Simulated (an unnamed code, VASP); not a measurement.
# Ta2H in VASP and in the unnamed code

Contents of INCAR:

```
  ALGO = Normal
  EDIFF = 1E-6
  EDIFFG = -0.01
  ENCUT = 600
  GGA = PS
  IBRION = 2
  ISIF = 3
  ISMEAR = 0
  LASPH = True
  LCHARG = False
  LREAL = False
  LWAVE = False
  NELM = 80
  NSW = 80
  PREC = Accurate
  SIGMA = 0.05
```

Contents of KPOINTS:

```
k-points
0
Gamma
  10 10 10
```

The input POSCAR:

```
Ta2H
1.0
    3.3724355169      0.0000000000      0.0000000000
    0.0000000000      3.3724355169      0.0000000000
    0.0000000000      0.0000000000      3.4101116400
H Ta
1 2
Direct
    0.0000000000      0.0000000000      0.0000000000
    0.5000000000      0.0000000000      0.7413226200
    0.0000000000      0.5000000000      0.2586773800
```

Input for the unnamed code:

```yaml
crystal:
  lattice:
    - [3.3724355169, 0.0, 0.0]
    - [0.0, 3.3724355169, 0.0]
    - [0.0, 0.0, 3.41011164]
  atoms:
    - { symbol: H, position: [0.0, 0.0, 0.0] }
    - { symbol: Ta, position: [0.5, 0.0, 0.74132262] }
    - { symbol: Ta, position: [0.0, 0.5, 0.25867738] }
basis:
  ecutwfc: 420
  ecutrho_ratio: 4
kpoints:
  mp_grid: { grid: [10, 10, 10] }
hamiltonian:
  xc: pbesol
scf:
  occupations: { method: gaussian, width: 0.05 }
output:
  forces: true
  stress: true
  eigenvalues: true
relax:
  f_tol: 0.01
  max_steps: 60
  cell: { stress_tol: 0.04 }
```

Alike in both runs: task relaxation of cell and atoms; functional PBEsol; k mesh 10 × 10 × 10; occupations gaussian, width 0.05 eV; no spin polarisation.

|  | VASP | unnamed code |
| --- | --- | --- |
| version | VASP 6.6.1 | unnamed code |
| potentials or method | VASP PAW PBE potentials, release 64 (H, Ta_pv) | scalar-relativistic, plane waves, PAW |
| plane-wave cutoff (eV) | 600 | 420 |
| valence electrons in the cell | 23 | 27 |

The unnamed code gave:

| Quantity | Value |
| --- | --- |
| gap on the k mesh at the Fermi level, each at its own relaxed structure (eV) | none |
| relaxed volume (Å³/atom) | 12.66 |
| relaxed length of the cell vector where the two differ most in proportion (Å) | 3.385 |

Q: Estimate VASP's values.

A: gap on the k mesh at the Fermi level, each at its own relaxed structure (eV): none; relaxed volume (Å³/atom): 12.67; relaxed length of the cell vector where the two differ most in proportion (Å): 3.387.

VASP's potentials were made for PBE, not for PBEsol. A gap of «none» marks a metal or a gap that the smearing closes. VASP's potentials hold 23 valence electrons a cell and the unnamed code's 27, so a difference there can come from the potentials and not from the codes.

Spin-orbit coupling is off throughout.

Cost of the runs:

|  | VASP | unnamed code |
| --- | --- | --- |
| wall time | not given | 11 s |
| run on | 1 core | 8 threads |
| processor | virtual AMD Turin | Arm Neoverse N1 |
| launch command | `mpirun -np 1 vasp_std > vasp.out` | `dft run input.yaml --threads 8 --pin off --max-ram 15360MiB --backend cpu --events-out ev --progress --plain --runs-dir out` |

Each run was timed once on a host shared with other jobs, which can slow it. The unnamed code's time covers its whole relaxation, of 5 steps. The unnamed code was a development build. These times show the scale of the cost.
